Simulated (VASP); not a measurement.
# Sr (I4/mmm) in VASP: a series of runs, part 2 of 2

VASP 6.6.1.

## (4) Single point, PBE (strain -0.080 along x and y, +0.040 along z)

Contents of INCAR:

```
PREC = Accurate
ENCUT = 520
EDIFF = 1E-6
ISMEAR = 0
SIGMA = 0.15
LREAL = F
LASPH = T
NELM = 60
ALGO = Normal
ISIF = 2
LWAVE = F
LCHARG = F
GGA = PE
NBANDS = 11
```

Contents of KPOINTS:

```
regular mesh
0
Gamma
  14 14 14
```

Contents of POSCAR:

```
Sr
1.0
    0.0000000000      2.7989620000      3.1640440000
    2.7989620000      0.0000000000      3.1640440000
    2.7989620000      2.7989620000      0.0000000000
Sr
1
Direct
    0.0000000000      0.0000000000      0.0000000000
```

Potentials or basis: VASP PAW PBE potentials, release 64 (Sr_sv).

On the command line:

```
$ cat potpaw_PBE.64/Sr_sv/POTCAR > POTCAR
$ mpirun -np 1 vasp_std > vasp.out
```

OUTCAR:

```text
PREC = Accurate
   ENCUT = 520
   EDIFF = 1E-6
   ISMEAR = 0
   LREAL = F
   LASPH = T
   NELM = 60
   ISIF = 2
   GGA = PE

 ion  position               nearest neighbor table
   1  0.000  0.000  0.000-

  LATTYP: Found a body centered tetragonal cell.
 ALAT       =     3.9583300210
 C/A-ratio  =     1.5986762009

  Lattice vectors:

 A1 = (  -2.7989620000,   0.0000000000,   3.1640440000)
 A2 = (   2.7989620000,   0.0000000000,   3.1640440000)
 A3 = (   0.0000000000,   2.7989620000,  -3.1640440000)

Analysis of symmetry for initial positions (statically):
=====================================================================
 Subroutine PRICEL returns:
 Original cell was already a primitive cell.

 Routine SETGRP: Setting up the symmetry group for a
 body centered tetragonal supercell.

 Subroutine GETGRP returns: Found 16 space group operations
 (whereof 16 operations were pure point group operations)
 out of a pool of 16 trial point group operations.

The static configuration has the point symmetry D_4h.

Analysis of symmetry for dynamics (positions and initial velocities):
=====================================================================
 Subroutine PRICEL returns:
 Original cell was already a primitive cell.

 Routine SETGRP: Setting up the symmetry group for a
 body centered tetragonal supercell.

 Subroutine GETGRP returns: Found 16 space group operations
 (whereof 16 operations were pure point group operations)
 out of a pool of 16 trial point group operations.

The dynamic configuration has the point symmetry D_4h.

 Subroutine INISYM returns: Found 16 space group operations
 (whereof 16 operations are pure point group operations),
 and found     1 'primitive' translations

----------------------------------------------------------------------------------------

                                     Primitive cell

  volume of cell :      49.5754

  direct lattice vectors                    reciprocal lattice vectors
     0.000000000  2.798962000  3.164044000    -0.178637652  0.178637652  0.158025615
     2.798962000  0.000000000  3.164044000     0.178637652 -0.178637652  0.158025615
     2.798962000  2.798962000  0.000000000     0.178637652  0.178637652 -0.158025615

  length of vectors
     4.224377198  4.224377198  3.958330021     0.297984759  0.297984759  0.297984759

  position of ions in fractional coordinates (direct lattice)
     0.000000000  0.000000000  0.000000000

  ion indices of the primitive-cell ions
   primitive index   ion index
                 1           1

----------------------------------------------------------------------------------------

 KPOINTS: regular mesh

Automatic generation of k-mesh.
 Grid dimensions read from file:
 generate k-points for:   14   14   14

 Generating k-lattice:

  Cartesian coordinates                     Fractional coordinates (reciprocal lattice)
    -0.012759832  0.012759832  0.011287544     0.071428571  0.000000000  0.000000000
     0.012759832 -0.012759832  0.011287544     0.000000000  0.071428571  0.000000000
     0.012759832  0.012759832 -0.011287544     0.000000000  0.000000000  0.071428571

  Length of vectors
     0.021284626  0.021284626  0.021284626

  Shift w.r.t. Gamma in fractional coordinates (k-lattice)
     0.000000000  0.000000000  0.000000000

 Subroutine IBZKPT returns following result:
 ===========================================

 Found    244 irreducible k-points:

 Following reciprocal coordinates:
            Coordinates               Weight
  0.000000  0.000000  0.000000      1.000000
  0.071429  0.000000  0.000000      8.000000
  0.142857  0.000000  0.000000      8.000000
  0.214286  0.000000  0.000000      8.000000
  0.285714  0.000000  0.000000      8.000000
  0.357143  0.000000  0.000000      8.000000
[... 16 lines left out ...]
  0.214286  0.142857  0.000000      8.000000
  0.285714  0.142857  0.000000      8.000000
 [... further k-points ...]
   k-points           NKPTS =    244   k-points in BZ     NKDIM =    244   number of bands    NBANDS=     11
   number of dos      NEDOS =    301   number of ions     NIONS =      1
   total plane-waves  NPLWV =  30720
   dimension x,y,z NGX =    32 NGY =   32 NGZ =   30
   dimension x,y,z NGXF=    64 NGYF=   64 NGZF=   60
   ions per type =               1
   NGX,Y,Z   is equivalent  to a cutoff of  12.59, 12.59, 12.60 a.u.
   NGXF,Y,Z  is equivalent  to a cutoff of  25.19, 25.19, 25.20 a.u.
 SYSTEM =  unknown system
   PREC   = accura    normal or accurate (medium, high low for compatibility)
   ISTART =      0    job   : 0-new  1-cont  2-samecut
   ICHARG =      2    charge: 1-file 2-atom 10-const
   ISPIN  =      1    spin polarized calculation?
   LNONCOLLINEAR =      F non collinear calculations
   LSORBIT =      F    spin-orbit coupling
   LASPH  =      T    aspherical Exc in radial PAW
   ENCUT  =  520.0 eV  38.22 Ry    6.18 a.u.   7.85  7.85  7.36*2*pi/ulx,y,z
   NELM   =     60;   NELMIN=  2; NELMDL= -5     # of ELM steps
   EDIFF  = 0.1E-05   stopping-criterion for ELM
   LREAL  =      F    real-space projection
   EDIFFG = 0.1E-04   stopping-criterion for IOM
   NSW    =      0    number of steps for IOM
   IBRION =     -1    ionic relax: 0-MD 1-quasi-New 2-CG
   NFREE  =      0    steps in history (QN), initial steepest desc. (CG)
   ISIF   =      2    stress and relaxation
   ISYM   =      2    0-nonsym 1-usesym 2-fastsym
   POTIM  = 0.5000    time-step for ionic-motion
   TEBEG  =    0.0;   TEEND  =   0.0 temperature during run
   PSTRESS=    0.0 pullay stress
   NELECT =      10.0000    total number of electrons
   NUPDOWN=      -1.0000    fix difference up-down
   EMIN   =  10.00;   EMAX   =-10.00  energy-range for DOS
   EFERMI =   0.00;   METHOD = LEGACY
   ISMEAR =     0;   SIGMA  =   0.15  broadening in eV -4-tet -1-fermi 0-gaus
   EFERMI_NEDOS =   21; number of points for ismear=-14 and -15
   IALGO  =     38    algorithm
   IMIX   =      4    mixing-type and parameters
     AMIX     =   0.40;   BMIX     =  1.00
     AMIX_MAG =   1.60;   BMIX_MAG =  1.00
  volume/ion in A,a.u.               =      49.58       334.55
  Fermi-wavevector in a.u.,A,eV,Ry     =   0.960106  1.814338 12.541907  0.921804
  Thomas-Fermi vector in A             =   2.089361
   LORBIT       =      0    0 simple, 1 ext, 2 COOP (PROOUT), +10 PAW based schemes
   GGA     = PE    functional components
   LHFCALC =     F    Hartree Fock is set to
   AEXX    =    0.0000 exact exchange contribution
   IVDW    =     0    specifies the selected vdW correction
   LEPSILON=     F    determine dielectric tensor
   LRPA    =     F    only Hartree local field effects (RPA)
 non-spin polarized calculation
 Gauss-broadening in eV      SIGMA  =   0.15
  energy-cutoff  :      520.00
  volume of cell :       49.58
 maximum number of plane-waves:      1359
   NGX = 15   NGY = 15   NGZ = 15

 number of electron      10.0000000 magnetization

 Free energy of the ion-electron system (eV)
  ---------------------------------------------------
  ext. energy  EPLUGINS =         0.00000000
  ---------------------------------------------------
  free energy    TOTEN  =        -1.61147477 eV

  energy without entropy =       -1.59988413  energy(sigma->0) =       -1.60567945

 E-fermi :   1.9713     XC(G=0):  -7.6703

 val. band max:        1.9703769091   @ k =  -0.2857   0.4286   0.2143
 cond. band min:       1.9801812560   @ k =  -0.2857   0.4286   0.1429
 fundamental gap:      0.0098043469
 Fermi energy:         1.9712900785

 k-point     1 :       0.0000    0.0000    0.0000
  band No.  band energies     occupation
      1     -34.4784      2.00000
      2     -16.3542      2.00000
      3     -16.3335      2.00000
      4     -16.3335      2.00000
      5      -1.8424      2.00000
      6       3.9709      0.00000
      7       4.7106      0.00000
      8       4.7106      0.00000
      9       5.3279      0.00000
     10       6.6029      0.00000
     11       9.5061      0.00000

 k-point     2 :       0.0714    0.0000    0.0000
  band No.  band energies     occupation
      1     -34.4772      2.00000
      2     -16.3607      2.00000
      3     -16.3449      2.00000
      4     -16.3342      2.00000
      5      -1.7506      2.00000
      6       3.9714      0.00000
      7       4.5908      0.00000
      8       4.7585      0.00000
      9       5.3037      0.00000
     10       6.5107      0.00000
     11       9.7465      0.00000
[... 295 lines left out ...]
 k-point    24 :       0.2857    0.1429    0.0000
  band No.  band energies     occupation
      1     -34.4673      2.00000
      2     -16.4711      2.00000
      3     -16.3800      2.00000
      4     -16.3563      2.00000
      5      -0.7366      2.00000
      6       3.1885      0.00000
      7       3.8410      0.00000
      8       5.2369      0.00000
      9       5.5058      0.00000
     10       6.7285      0.00000
     11      10.1503      0.00000

 [... further k-points ...]
[... 5 lines left out ...]
  --------------------------------------------------------------------------------------
  -------------------------------------------------------------------------------------
  Total        0.5393312      0.5393312      0.1989589      0.0000000     -0.0000000     -0.0000000
  in kB       17.4300907     17.4300907      6.4299483      0.0000000     -0.0000000     -0.0000000
  external PRESSURE =      13.7633766 kB  Pullay stress =       0.0000000 kB

 VOLUME and BASIS-vectors are now :
 -----------------------------------------------------------------------------
  energy-cutoff  :      520.00
  volume of cell :       49.58
      direct lattice vectors                 reciprocal lattice vectors
     0.000000000  2.798962000  3.164044000    -0.178637652  0.178637652  0.158025615
     2.798962000  0.000000000  3.164044000     0.178637652 -0.178637652  0.158025615
     2.798962000  2.798962000  0.000000000     0.178637652  0.178637652 -0.158025615

 POSITION                                       TOTAL-FORCE (eV/Angst)
 -----------------------------------------------------------------------------------
      0.00000      0.00000      0.00000        -0.000000     -0.000000      0.000000
 -----------------------------------------------------------------------------------
    total drift:                               -0.000000     -0.000000      0.000000

  FREE ENERGIE OF THE ION-ELECTRON SYSTEM (eV)
  ---------------------------------------------------
  free  energy   TOTEN  =        -1.6114747729 eV

  energy  without entropy=       -1.5998841299  energy(sigma->0) =       -1.60567945
```

stdout:

```text
POSCAR found type information on POSCAR Sr
 POSCAR found :  1 types and       1 ions
 scaLAPACK will be used
 LDA part: xc-table for (Slater+PW92), standard interpolation
 POSCAR, INCAR and KPOINTS ok, starting setup
 FFT: planning ... GRIDC
 FFT: planning ... GRID_SOFT
 FFT: planning ... GRID
 WAVECAR not read
 entering main loop
```

Wall time 3.5 min (1 thread of Intel Xeon 8259CL, shared host); peak memory 0.25 GiB.

What came out:

- Free energy: -1.6115 eV
- Pressure: 1.4 GPa
- Band gap on the k mesh: zero (bands 5 and 6 overlap by 0.04 eV)

Caveat: the cell differs from its parent crystal (strain -0.080 along x and y, +0.040 along z).

## (5) Single point, PBE (strain -0.080 along x and y, +0.080 along z)

Contents of INCAR:

```
PREC = Accurate
ENCUT = 520
EDIFF = 1E-7
ISMEAR = 0
SIGMA = 0.15
LREAL = F
LASPH = T
NELM = 60
ALGO = Normal
ISIF = 2
LWAVE = F
LCHARG = T
GGA = PE
LELF = T
LVHAR = T
NBANDS = 11
```

KPOINTS is that of step 4.

Contents of POSCAR:

```
Sr
1.0
    0.0000000000      2.7989620000      3.2857380000
    2.7989620000      0.0000000000      3.2857380000
    2.7989620000      2.7989620000      0.0000000000
Sr
1
Direct
    0.0000000000      0.0000000000      0.0000000000
```

Potentials or basis: VASP PAW PBE potentials, release 64 (Sr_sv).

On the command line:

```
$ cat potpaw_PBE.64/Sr_sv/POTCAR > POTCAR
$ mpirun -np 1 vasp_std > vasp.out
```

OUTCAR:

```text
PREC = Accurate
   ENCUT = 520
   EDIFF = 1E-7
   ISMEAR = 0
   LREAL = F
   LASPH = T
   NELM = 60
   ISIF = 2
   GGA = PE

 ion  position               nearest neighbor table
   1  0.000  0.000  0.000-

  LATTYP: Found a body centered tetragonal cell.
 ALAT       =     3.9583300210
 C/A-ratio  =     1.6601637471

  Lattice vectors:

 A1 = (  -2.7989620000,   0.0000000000,   3.2857380000)
 A2 = (   2.7989620000,   0.0000000000,   3.2857380000)
 A3 = (   0.0000000000,   2.7989620000,  -3.2857380000)

Analysis of symmetry for initial positions (statically):
[... 505 lines left out ...]
      4     -16.5732      2.00000
      5      -0.8868      2.00000
      6       3.0447      0.00000
      7       3.5501      0.00000
      8       5.1558      0.00000
      9       5.3130      0.00000
     10       6.5193      0.00000
     11       9.8347      0.00000

 [... further k-points ...]
[... 5 lines left out ...]
  --------------------------------------------------------------------------------------
  -------------------------------------------------------------------------------------
  Total        0.4232245      0.4232245     -0.1011301      0.0000000      0.0000000      0.0000000
  in kB       13.1711724     13.1711724     -3.1472719      0.0000000      0.0000000      0.0000000
  external PRESSURE =       7.7316910 kB  Pullay stress =       0.0000000 kB

 VOLUME and BASIS-vectors are now :
 -----------------------------------------------------------------------------
  energy-cutoff  :      520.00
  volume of cell :       51.48
      direct lattice vectors                 reciprocal lattice vectors
     0.000000000  2.798962000  3.285738000    -0.178637652  0.178637652  0.152172815
     2.798962000  0.000000000  3.285738000     0.178637652 -0.178637652  0.152172815
     2.798962000  2.798962000  0.000000000     0.178637652  0.178637652 -0.152172815

 POSITION                                       TOTAL-FORCE (eV/Angst)
 -----------------------------------------------------------------------------------
      0.00000      0.00000      0.00000        -0.000000      0.000000      0.000000
 -----------------------------------------------------------------------------------
    total drift:                               -0.000000     -0.000000      0.000000

  FREE ENERGIE OF THE ION-ELECTRON SYSTEM (eV)
  ---------------------------------------------------
  free  energy   TOTEN  =        -1.6134515489 eV

  energy  without entropy=       -1.6012978283  energy(sigma->0) =       -1.60737469
```

OSZICAR:

```text
N       E                     dE             d eps       ncg     rms          rms(c)
DAV:   1     0.359082714422E+02    0.35908E+02   -0.48500E+03  5368   0.792E+02
DAV:   2     0.756701771119E-01   -0.35833E+02   -0.35207E+02  6327   0.152E+02
DAV:   3    -0.154387083934E+01   -0.16195E+01   -0.16051E+01  8036   0.240E+01
DAV:   4    -0.161256426082E+01   -0.68693E-01   -0.68499E-01  7163   0.449E+00
DAV:   5    -0.161368916934E+01   -0.11249E-02   -0.11247E-02  7700   0.470E-01    0.117E+01
DAV:   6    -0.161339888217E+01    0.29029E-03   -0.62847E-03  6447   0.894E-01    0.664E+00
DAV:   7    -0.161338480229E+01    0.14080E-04   -0.11580E-02  6213   0.118E+00    0.270E-01
DAV:   8    -0.161342012480E+01   -0.35323E-04   -0.12557E-03  8427   0.206E-01    0.640E-02
DAV:   9    -0.161344010676E+01   -0.19982E-04   -0.13509E-05  6613   0.297E-02    0.313E-02
DAV:  10    -0.161345204176E+01   -0.11935E-04   -0.50776E-06  6559   0.197E-02    0.454E-03
DAV:  11    -0.161345163953E+01    0.40222E-06   -0.27168E-07  6818   0.420E-03    0.417E-03
DAV:  12    -0.161345154895E+01    0.90584E-07   -0.46333E-08  4083   0.147E-03
   1 F= -.16134515E+01 E0= -.16073747E+01  d E =-.121537E-01
```

It took 4 min on 1 thread of Intel Xeon 8259CL, shared host; peak memory 0.25 GiB.

Results:

```yaml
Free_energy: -1.6135 eV
Pressure: 0.8 GPa
Band_gap_on_the_k_mesh: zero (bands 5 and 6 overlap by 0.11 eV)
```

Stress tensor (GPa, compression positive):
```
 1.32  0.00  0.00
 0.00  1.32  0.00
 0.00  0.00 -0.31
```

Levels at points of the mesh, in eV from the Fermi level:
```csv
k point,band 1,band 2,band 3,band 4,band 5,band 6,band 7,band 8,band 9,band 10
"(0.00, 0.00, 0.00)",-36.52,-18.41,-18.38,-18.38,-3.75,1.85,2.81,2.81,3.04,4.66
"(0.50, 0.00, 0.00)",-36.50,-18.66,-18.46,-18.39,-1.13,0.18,1.71,2.80,4.86,5.10
"(0.50, 0.50, 0.00)",-36.51,-18.61,-18.43,-18.43,-1.03,0.35,0.52,5.25,5.35,5.35
"(0.50, 0.00, 0.50)",-36.49,-18.64,-18.56,-18.46,-0.62,0.26,1.73,4.57,4.73,5.04
```

Caveat: the cell differs from its parent crystal (strain -0.080 along x and y, +0.080 along z).

## (6) The runs side by side

```csv
cell,gap on the mesh (eV),pressure (GPa)
"a = 4.389, b = 4.389, c = 4.475 Å, angles 59.4, 59.4, 61.3°, 1 atom",none,-1.0
"a = 4.478, b = 4.478, c = 4.647 Å, angles 58.7, 58.7, 62.5°, 1 atom",none,-1.6
"a = 4.224, b = 4.224, c = 3.958 Å, angles 62.1, 62.1, 55.9°, 1 atom",none,1.4
"a = 4.316, b = 4.316, c = 3.958 Å, angles 62.7, 62.7, 54.6°, 1 atom",none,0.8
```

Alike in all rows: task single point; level PBE; potentials or basis VASP PAW PBE potentials, release 64 (Sr_sv); no spin polarisation; k mesh 14 × 14 × 14; cutoff (eV) 520; smearing gaussian 0.15 eV.

Absolute energies hang on the potentials; compare differences alone.

The gap in the log of VASP goes by the Fermi energy; the results here count the filled bands.